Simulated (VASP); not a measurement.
# SiRu (Pm-3m) in VASP: further runs

The runs below take SiRu through single point, with PBEsol.

All numbers are computed with VASP 6.6.1; they aren't measurements. Logs are shortened: lines on timing, memory, paths and dates and some standing lists are left out, and cuts for length are marked.

### 1 The cell of the first run

The structure is cubic, space group Pm-3m (No. 221). Conventional cell: a = 2.826 Å, b = 2.826 Å, c = 2.826 Å, α = 90.00°, β = 90.00°, γ = 90.00°. Within 3.2 Å of Ru (site symmetry m-3m) lie 8 Si at 2.45 Å and 6 Ru at 2.83 Å. Within 3.2 Å of Si (site symmetry m-3m) lie 8 Ru at 2.45 Å and 6 Si at 2.83 Å.

### 2 Single point, PBEsol

Input file INCAR:

```
SYSTEM = SiRu
PREC = Accurate ; ENCUT = 500
EDIFF = 1E-6 ; ISMEAR = -1
SIGMA = 0.05 ; LREAL = .False.
LASPH = .True. ; NELM = 120
ALGO = Normal ; ISIF = 2
LWAVE = .False. ; LCHARG = .True.
GGA = PS ; LELF = .True.
LVHAR = .True. ; NBANDS = 16
GGA_COMPAT = .False.
```

Input file KPOINTS:

```
Automatic mesh
0
Gamma
  9 9 9
  0 0 0
```

Input file POSCAR:

```
SiRu
1.0
    2.8259514215      0.0000000000      0.0000000000
    0.0000000000      2.8259514215      0.0000000000
    0.0000000000      0.0000000000      2.8259514215
Ru Si
1 1
Direct
    0.0000000000      0.0000000000      0.0000000000
    0.5000000000      0.5000000000      0.5000000000
```

Potentials or basis: VASP PAW PBE potentials, release 64 (Ru_pv, Si).

Run with:

```
$ cat potpaw_PBE.64/Ru_pv/POTCAR potpaw_PBE.64/Si/POTCAR > POTCAR
$ mpirun -np 1 vasp_std > vasp.out
```

OUTCAR:

```text
SYSTEM = SiRu
   PREC = Accurate
   ENCUT = 500
   EDIFF = 1E-6
   ISMEAR = -1
   LREAL = .False.
   LASPH = .True.
   NELM = 120
   ISIF = 2
   GGA = PS

 ion  position               nearest neighbor table
   1  0.000  0.000  0.000-   2 2.45   2 2.45   2 2.45   2 2.45   2 2.45   2 2.45   2 2.45   2 2.45

   2  0.500  0.500  0.500-   1 2.45   1 2.45   1 2.45   1 2.45   1 2.45   1 2.45   1 2.45   1 2.45

  LATTYP: Found a simple cubic cell.
 ALAT       =     2.8259514215

  Lattice vectors:

 A1 = (   2.8259514215,   0.0000000000,   0.0000000000)
 A2 = (   0.0000000000,   2.8259514215,   0.0000000000)
 A3 = (   0.0000000000,   0.0000000000,   2.8259514215)

Analysis of symmetry for initial positions (statically):
=====================================================================
 Subroutine PRICEL returns:
 Original cell was already a primitive cell.

 Routine SETGRP: Setting up the symmetry group for a
 simple cubic supercell.

 Subroutine GETGRP returns: Found 48 space group operations
 (whereof 48 operations were pure point group operations)
 out of a pool of 48 trial point group operations.

The static configuration has the point symmetry O_h .

Analysis of symmetry for dynamics (positions and initial velocities):
=====================================================================
 Subroutine PRICEL returns:
 Original cell was already a primitive cell.

 Routine SETGRP: Setting up the symmetry group for a
 simple cubic supercell.

 Subroutine GETGRP returns: Found 48 space group operations
 (whereof 48 operations were pure point group operations)
 out of a pool of 48 trial point group operations.

The dynamic configuration has the point symmetry O_h .

 Subroutine INISYM returns: Found 48 space group operations
 (whereof 48 operations are pure point group operations),
 and found     1 'primitive' translations

----------------------------------------------------------------------------------------

                                     Primitive cell

  volume of cell :      22.5681

  direct lattice vectors                    reciprocal lattice vectors
     2.825951422  0.000000000  0.000000000     0.353863125  0.000000000  0.000000000
     0.000000000  2.825951422  0.000000000     0.000000000  0.353863125  0.000000000
     0.000000000  0.000000000  2.825951422     0.000000000  0.000000000  0.353863125

  length of vectors
     2.825951422  2.825951422  2.825951422     0.353863125  0.353863125  0.353863125

  position of ions in fractional coordinates (direct lattice)
     0.000000000  0.000000000  0.000000000
     0.500000000  0.500000000  0.500000000

  ion indices of the primitive-cell ions
   primitive index   ion index
                 1           1
                 2           2

----------------------------------------------------------------------------------------

 KPOINTS: Automatic mesh

Automatic generation of k-mesh.
 Grid dimensions read from file:
 generate k-points for:    9    9    9

 Generating k-lattice:

  Cartesian coordinates                     Fractional coordinates (reciprocal lattice)
     0.039318125  0.000000000  0.000000000     0.111111111  0.000000000  0.000000000
     0.000000000  0.039318125  0.000000000     0.000000000  0.111111111  0.000000000
     0.000000000  0.000000000  0.039318125     0.000000000  0.000000000  0.111111111

  Length of vectors
     0.039318125  0.039318125  0.039318125

  Shift w.r.t. Gamma in fractional coordinates (k-lattice)
     0.000000000  0.000000000  0.000000000

 Subroutine IBZKPT returns following result:
 ===========================================

 Found     35 irreducible k-points:

 Following reciprocal coordinates:
            Coordinates               Weight
  0.000000  0.000000  0.000000      1.000000
  0.111111  0.000000  0.000000      6.000000
  0.222222  0.000000  0.000000      6.000000
  0.333333  0.000000  0.000000      6.000000
  0.444444  0.000000  0.000000      6.000000
  0.111111  0.111111  0.000000     12.000000
[... 16 lines left out ...]
  0.333333  0.333333  0.111111     24.000000
  0.444444  0.333333  0.111111     48.000000
 [... further k-points ...]
   k-points           NKPTS =     35   k-points in BZ     NKDIM =     35   number of bands    NBANDS=     16
   number of dos      NEDOS =    301   number of ions     NIONS =      2
   total plane-waves  NPLWV =  13824
   dimension x,y,z NGX =    24 NGY =   24 NGZ =   24
   dimension x,y,z NGXF=    48 NGYF=   48 NGZF=   48
   ions per type =               1   1
   NGX,Y,Z   is equivalent  to a cutoff of  14.12, 14.12, 14.12 a.u.
   NGXF,Y,Z  is equivalent  to a cutoff of  28.24, 28.24, 28.24 a.u.
 SYSTEM =  SiRu
   PREC   = accura    normal or accurate (medium, high low for compatibility)
   ISTART =      0    job   : 0-new  1-cont  2-samecut
   ICHARG =      2    charge: 1-file 2-atom 10-const
   ISPIN  =      1    spin polarized calculation?
   LNONCOLLINEAR =      F non collinear calculations
   LSORBIT =      F    spin-orbit coupling
   LASPH  =      T    aspherical Exc in radial PAW
   ENCUT  =  500.0 eV  36.75 Ry    6.06 a.u.   5.15  5.15  5.15*2*pi/ulx,y,z
   NELM   =    120;   NELMIN=  2; NELMDL= -5     # of ELM steps
   EDIFF  = 0.1E-05   stopping-criterion for ELM
   LREAL  =      F    real-space projection
   EDIFFG = 0.1E-04   stopping-criterion for IOM
   NSW    =      0    number of steps for IOM
   IBRION =     -1    ionic relax: 0-MD 1-quasi-New 2-CG
   NFREE  =      0    steps in history (QN), initial steepest desc. (CG)
   ISIF   =      2    stress and relaxation
   ISYM   =      2    0-nonsym 1-usesym 2-fastsym
   POTIM  = 0.5000    time-step for ionic-motion
   TEBEG  =    0.0;   TEEND  =   0.0 temperature during run
   PSTRESS=    0.0 pullay stress
   NELECT =      18.0000    total number of electrons
   NUPDOWN=      -1.0000    fix difference up-down
   EMIN   =  10.00;   EMAX   =-10.00  energy-range for DOS
   EFERMI =   0.00;   METHOD = LEGACY
   ISMEAR =    -1;   SIGMA  =   0.05  broadening in eV -4-tet -1-fermi 0-gaus
   EFERMI_NEDOS =   21; number of points for ismear=-14 and -15
   IALGO  =     38    algorithm
   IMIX   =      4    mixing-type and parameters
     AMIX     =   0.40;   BMIX     =  1.00
     AMIX_MAG =   1.60;   BMIX_MAG =  1.00
  volume/ion in A,a.u.               =      11.28        76.15
  Fermi-wavevector in a.u.,A,eV,Ry     =   1.518219  2.869017 31.361262  2.304988
  Thomas-Fermi vector in A             =   2.627369
   LORBIT       =      0    0 simple, 1 ext, 2 COOP (PROOUT), +10 PAW based schemes
   GGA     = PS    functional components
   LHFCALC =     F    Hartree Fock is set to
   AEXX    =    0.0000 exact exchange contribution
   IVDW    =     0    specifies the selected vdW correction
   LEPSILON=     F    determine dielectric tensor
   LRPA    =     F    only Hartree local field effects (RPA)
 non-spin polarized calculation
  energy-cutoff  :      500.00
  volume of cell :       22.57
 maximum number of plane-waves:       587
 NGX is ok and might be reduce to    24
   NGX = 11   NGY = 11   NGZ = 11

 number of electron      17.9999997 magnetization

 Free energy of the ion-electron system (eV)
  ---------------------------------------------------
  ext. energy  EPLUGINS =         0.00000000
  ---------------------------------------------------
  free energy    TOTEN  =       -17.15527736 eV

  energy without entropy =      -17.15145523  energy(sigma->0) =      -17.15336630

 E-fermi :  15.2092     XC(G=0): -13.8604

 val. band max:       15.1832813074   @ k =   0.4444   0.3333   0.3333
 cond. band min:      15.2985059219   @ k =   0.4444   0.4444   0.4444
 fundamental gap:      0.1152246145
 Fermi energy:        15.2091721488

 k-point     1 :       0.0000    0.0000    0.0000
  band No.  band energies     occupation
      1     -27.9211      2.00000
      2     -27.9211      2.00000
      3     -27.9211      2.00000
      4       1.0045      2.00000
      5       9.0993      2.00000
      6       9.0993      2.00000
[... 8 lines left out ...]
     15      25.8142      0.00000
     16      28.2728      0.00000

 k-point     2 :       0.1111    0.0000    0.0000
  band No.  band energies     occupation
      1     -27.9693      2.00000
      2     -27.9168      2.00000
      3     -27.9168      2.00000
      4       1.2700      2.00000
      5       9.1407      2.00000
      6       9.2112      2.00000
[... 8 lines left out ...]
     15      25.8180      0.00000
     16      29.0924      0.00000

 k-point     3 :       0.2222    0.0000    0.0000
  band No.  band energies     occupation
      1     -28.0902      2.00000
      2     -27.9060      2.00000
      3     -27.9060      2.00000
      4       2.0357      2.00000
      5       8.9689      2.00000
      6       9.5151      2.00000
[... 8 lines left out ...]
     15      26.1913      0.00000
     16      30.5924      0.00000

 k-point     4 :       0.3333    0.0000    0.0000
  band No.  band energies     occupation
      1     -28.2253      2.00000
      2     -27.8936      2.00000
      3     -27.8936      2.00000
      4       3.2202      2.00000
      5       8.0353      2.00000
      6       9.9053      2.00000
[... 8 lines left out ...]
     15      26.4292      0.00000
     16      28.1800      0.00000

 k-point     5 :       0.4444    0.0000    0.0000
  band No.  band energies     occupation
      1     -28.3122      2.00000
      2     -27.8855      2.00000
      3     -27.8855      2.00000
      4       4.6867      2.00000
      5       6.5157      2.00000
      6      10.1943      2.00000
[... 8 lines left out ...]
     15      25.9168      0.00000
     16      25.9168      0.00000

 k-point     6 :       0.1111    0.1111    0.0000
  band No.  band energies     occupation
      1     -27.9675      2.00000
      2     -27.9620      2.00000
      3     -27.9125      2.00000
      4       1.5283      2.00000
      5       9.2521      2.00000
      6       9.2663      2.00000
[... 8 lines left out ...]
     15      25.8171      0.00000
     16      29.7125      0.00000

 k-point     7 :       0.2222    0.1111    0.0000
  band No.  band energies     occupation
      1     -28.0850      2.00000
      2     -27.9530      2.00000
      3     -27.9017      2.00000
      4       2.2699      2.00000
      5       9.0924      2.00000
      6       9.5660      2.00000
[... 8 lines left out ...]
     15      26.7715      0.00000
     16      29.7418      0.00000

 k-point     8 :       0.3333    0.1111    0.0000
  band No.  band energies     occupation
      1     -28.2191      2.00000
      2     -27.9398      2.00000
      3     -27.8894      2.00000
      4       3.4071      2.00000
      5       8.1349      2.00000
      6       9.9730      2.00000
[... 8 lines left out ...]
     15      27.2436      0.00000
     16      27.4591      0.00000

 k-point     9 :       0.4444    0.1111    0.0000
  band No.  band energies     occupation
      1     -28.3054      2.00000
      2     -27.9312      2.00000
      3     -27.8813      2.00000
      4       4.7700      2.00000
      5       6.6970      2.00000
      6      10.3313      2.00000
[... 8 lines left out ...]
     15      25.8196      0.00000
     16      26.0350      0.00000
[... 172 lines left out ...]
 k-point    19 :       0.4444    0.1111    0.1111
  band No.  band energies     occupation
      1     -28.2987      2.00000
      2     -27.9285      2.00000
      3     -27.9248      2.00000
      4       4.8487      2.00000
      5       6.9034      2.00000
      6      10.3494      2.00000
[... 8 lines left out ...]
     15      25.8213      0.00000
     16      26.4738      0.00000

 k-point    20 :       0.2222    0.2222    0.1111
  band No.  band energies     occupation
      1     -28.0722      2.00000
      2     -28.0599      2.00000
      3     -27.9369      2.00000
      4       3.1319      2.00000
      5       9.3380      2.00000
      6       9.6424      2.00000
[... 8 lines left out ...]
     15      27.0930      0.00000
     16      27.7772      0.00000

 k-point    21 :       0.3333    0.2222    0.1111
  band No.  band energies     occupation
      1     -28.1975      2.00000
      2     -28.0504      2.00000
      3     -27.9239      2.00000
      4       4.0544      2.00000
      5       8.5065      2.00000
      6       9.8432      2.00000
[... 8 lines left out ...]
     15      26.1087      0.00000
     16      27.8335      0.00000

 k-point    22 :       0.4444    0.2222    0.1111
  band No.  band energies     occupation
      1     -28.2818      2.00000
      2     -28.0405      2.00000
      3     -27.9154      2.00000
      4       4.9826      2.00000
      5       7.5018      2.00000
      6       9.9288      2.00000
[... 8 lines left out ...]
     15      25.8689      0.00000
     16      26.4793      0.00000

 k-point    23 :       0.3333    0.3333    0.1111
  band No.  band energies     occupation
      1     -28.1841      2.00000
      2     -28.1749      2.00000
      3     -27.9110      2.00000
      4       4.6254      2.00000
      5       8.4884      2.00000
      6       9.7359      2.00000
[... 8 lines left out ...]
     15      27.0091      0.00000
     16      27.8220      0.00000

 k-point    24 :       0.4444    0.3333    0.1111
  band No.  band energies     occupation
      1     -28.2625      2.00000
      2     -28.1678      2.00000
      3     -27.9026      2.00000
      4       5.0289      2.00000
      5       8.3534      2.00000
      6       9.6701      2.00000
[... 8 lines left out ...]
     15      26.5259      0.00000
     16      27.5945      0.00000

 [... further k-points ...]

------------------------ aborting loop because EDIFF is reached ----------------------------------------

  FORCE on cell =-STRESS in cart. coord.  units (eV):
  Direction    XX          YY          ZZ          XY          YZ          ZX
  --------------------------------------------------------------------------------------
  -------------------------------------------------------------------------------------
  Total        4.2863781      4.2863781      4.2863781      0.0000000     -0.0000000      0.0000000
  in kB      304.3035256    304.3035256    304.3035256      0.0000000     -0.0000000      0.0000000
  external PRESSURE =     304.3035256 kB  Pullay stress =       0.0000000 kB

 VOLUME and BASIS-vectors are now :
 -----------------------------------------------------------------------------
  energy-cutoff  :      500.00
  volume of cell :       22.57
      direct lattice vectors                 reciprocal lattice vectors
     2.825951422  0.000000000  0.000000000     0.353863125  0.000000000  0.000000000
     0.000000000  2.825951422  0.000000000     0.000000000  0.353863125  0.000000000
     0.000000000  0.000000000  2.825951422     0.000000000  0.000000000  0.353863125

 POSITION                                       TOTAL-FORCE (eV/Angst)
 -----------------------------------------------------------------------------------
      0.00000      0.00000      0.00000         0.000000      0.000000      0.000000
      1.41298      1.41298      1.41298         0.000000      0.000000      0.000000
 -----------------------------------------------------------------------------------
    total drift:                               -0.000000      0.000000      0.000000

  FREE ENERGIE OF THE ION-ELECTRON SYSTEM (eV)
  ---------------------------------------------------
  free  energy   TOTEN  =       -17.1552773589 eV

  energy  without entropy=      -17.1514552343  energy(sigma->0) =      -17.15336630
```

It took 6 s on 1 thread of Intel Xeon Platinum 8488C (Sapphire Rapids), shared host; peak memory 0.14 GiB.

Results:

```
Free energy            : -17.1553 eV
Pressure               : 30.4 GPa
Band gap on the k mesh : zero (band 9 reaches 15.30 eV, above the bottom of band 10 at 15.18 eV)
```

Levels at points of the mesh, in eV from the Fermi level:
| k point | band 7 | band 8 | band 9 | band 10 | band 11 | band 12 |
| --- | --- | --- | --- | --- | --- | --- |
| (0.00, 0.00, 0.00) | -1.18 | -1.18 | -1.18 | 2.69 | 2.69 | 2.69 |

Caveat: the PAW data sets were made with another functional, which shifts forces and pressure a little.

### 3 Single point, PBEsol

This run uses another cell than the first one, of 12.33 Å³/atom, 1.093 times its volume.

Input file INCAR:

```
SYSTEM = SiRu
  PREC = Accurate
  ENCUT = 500
  EDIFF = 1E-6
  ISMEAR = -1
  SIGMA = 0.05
  LREAL = .FALSE.
  LASPH = .TRUE.
  NELM = 120
  ALGO = Normal
  ISIF = 2
  LWAVE = .FALSE.
  LCHARG = .FALSE.
  GGA = PS
  NBANDS = 16
  GGA_COMPAT = .FALSE.
```

Input file KPOINTS:

```
Automatic mesh
0
G
  9 9 9
  0 0 0
```

Input file POSCAR:

```
SiRu
1.0
    2.9110660887      0.0000000000      0.0000000000
    0.0000000000      2.9110660887      0.0000000000
    0.0000000000      0.0000000000      2.9110660887
Ru Si
1 1
Direct
    0.0000000000      0.0000000000      0.0000000000
    0.5000000000      0.5000000000      0.5000000000
```

Potentials or basis: VASP PAW PBE potentials, release 64 (Ru_pv, Si).

Run with:

```
$ cat potpaw_PBE.64/Ru_pv/POTCAR potpaw_PBE.64/Si/POTCAR > POTCAR
$ mpirun -np 1 vasp_std > vasp.out
```

It took 5.8 s on 1 thread of Intel Xeon Platinum 8488C (Sapphire Rapids), shared host; peak memory 0.14 GiB.

The run converged. Its results:

| Property | Result |
| --- | --- |
| Free energy | -17.3421 eV |
| Pressure | 0.2 GPa |
| Band gap on the k mesh | zero (band 9 reaches 13.64 eV, above the bottom of band 10 at 13.33 eV) |

Levels at points of the mesh, in eV from the Fermi level:
```csv
k point,band 7,band 8,band 9,band 10,band 11,band 12
"(0.00, 0.00, 0.00)",-0.96,-0.96,-0.96,2.61,2.61,2.61
```

Caveat: the PAW data sets were made with another functional, which shifts forces and pressure a little.
